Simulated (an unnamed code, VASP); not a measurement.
# Ge: VASP beside the unnamed code

```xyz
4
Lattice="4.1232 -3.0125 0.0000 4.1232 3.0125 0.0000 0.0000 0.0000 3.8222" Properties=species:S:1:pos:R:3 pbc="T T T"
Ge    2.2428   -0.9345    0.9556
Ge    6.0035    0.9345    2.8667
Ge    6.0035   -0.9345    0.9556
Ge    2.2428    0.9345    2.8667
```

Alike in both runs: task relaxation of cell and atoms; functional PBE; k mesh 4 × 4 × 4; occupations gaussian, width 0.1 eV; no spin polarisation.

|  | VASP | unnamed code |
| --- | --- | --- |
| version | VASP 6.6.1 | unnamed code |
| potentials or method | VASP PAW PBE potentials, release 64 (Ge_d), cutoff 600 eV | scalar-relativistic, plane waves, PAW |
| valence electrons in the cell | 56 | 56 |

|  | VASP | unnamed code | unnamed code less VASP |
| --- | --- | --- | --- |
| gap on the k mesh at the Fermi level, each at its own relaxed structure (eV) | none | none | - |
| relaxed volume (Å³/atom) | 19.46 | 22.85 | +3.390 |
| relaxed cell length with the largest relative difference (Å) | 4.079 | 5.025 | +0.9461 |

A gap of «none» marks a metal or a gap that the smearing closes. One of these differences is far larger than is usual between the two programs; its cause wasn't traced.

The k mesh is coarse, so the values compare programs but aren't converged. Noted on VASP's run: the volume moved by over 15 %.

Time and hardware:

- unnamed code: 73 s of wall time on 1 thread of an Arm Neoverse V1, started by `dft run input.yaml --threads 1 --pin off --max-ram 2560MiB --backend cpu --events-out ev --progress --plain --runs-dir out`.

Each run was timed once on a host shared with other jobs, which can slow it. The unnamed code's time covers its whole relaxation, of 17 steps. The unnamed code was a development build.
